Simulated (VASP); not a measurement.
BiAu, 2 atoms in the cell. Symmetry: Imm2, No. 44, orthorhombic system. Conventional cell: a = 4.506 Å, b = 4.506 Å, c = 6.372 Å, α = 90.00°, β = 90.00°, γ = 90.00°. Au (site symmetry mm2) has 4 Bi at 2.69 to 2.83 Å within 3.5 Å. Bi (site symmetry mm2) has 4 Au at 2.69 to 2.83 Å within 3.5 Å.  This cell differs from its parent crystal: atom 2 (Bi) moved 0.12 Å along z.

| Property | Result |
| --- | --- |
| Program | VASP 6.6.1 |
| Task | single point |
| Functional | r2SCAN |
| Potentials or basis | VASP PAW PBE potentials, release 64 (Au, Bi_d) |
| Cutoff | 520 eV |
| k mesh | 10 × 10 × 10 |
| Occupations | gaussian, width 0.05 eV |
| Spin | no spin polarisation |
| Dipole correction | no |
| Further INCAR settings | ALGO = Normal; EDIFF = 1e-07; NBANDS = 20 |

Potentials or basis: VASP PAW PBE potentials, release 64 (Au, Bi_d).

Command:

```sh
$ cat potpaw_PBE.64/Au/POTCAR potpaw_PBE.64/Bi_d/POTCAR > POTCAR
$ cp INCAR.step1 INCAR
$ mpirun -np 1 vasp_std > vasp.out
$ cp INCAR.step2 INCAR
$ mpirun -np 1 vasp_std > vasp.out
```

Hardware: 1 thread of Intel(R) Xeon(R) 6975P-C (Granite Rapids), on a shared host.

Estimate the wall time of this run.

It took 5.3 min on 1 thread of Intel(R) Xeon(R) 6975P-C (Granite Rapids) (shared host), peak memory 0.38 GiB. Counts: k points 171.
